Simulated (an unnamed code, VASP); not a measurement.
**One calculation of Ag3O, two programs**

```
Ag O
1.0
     5.32661    0.00000    0.00000
     0.00000    5.32661    0.00000
     0.00000    0.00000    2.91512
Ag O
3 1
Direct
  0.00000 0.50000 0.50000
  0.50000 0.00000 0.50000
  0.00000 0.00000 0.00000
  0.50000 0.50000 0.50000
```

Alike in both runs: task single point; functional PBE; k mesh 4 × 4 × 6; occupations gaussian, width 0.1 eV; no spin polarisation.

```csv
,VASP,unnamed code
version,VASP 6.6.1,unnamed code
potentials or method,"VASP PAW PBE potentials, release 64 (Ag, O), cutoff 520 eV","scalar-relativistic, plane waves, PAW"
valence electrons in the cell,39,63
```

```tsv
	VASP	unnamed code	unnamed code less VASP
gap on the k mesh at the Fermi level (eV)	none	none	-
pressure (GPa)	-10.7	-10.6	+0.04
traceless stress, the component that is largest in VASP (GPa)	7.21	7.22	+0.012
```

A gap of «none» marks a metal or a gap that the smearing closes. With one functional, cell and mesh, what is left measures potentials, basis and numerics. VASP's potentials hold 39 valence electrons a cell and the unnamed code's 63, so a difference there can come from the potentials and not from the codes.

Cost of the runs:

|  | VASP | unnamed code |
| --- | --- | --- |
| wall time | not given | 3.3 s |
| run on | 1 core | 1 thread |
| processor | Intel Xeon Platinum 8259CL (Skylake/Cascade Lake) | Arm Neoverse V2 |
| launch command | `mpirun -np 1 vasp_std > vasp.out` | `dft run input.yaml --threads 1 --pin off --max-ram 2560MiB --backend cpu --events-out ev --progress --plain --runs-dir out` |

Each time is that of a single run on a host shared with other jobs, which can slow it. A time includes anything else that the run computed. The unnamed code was a development build.
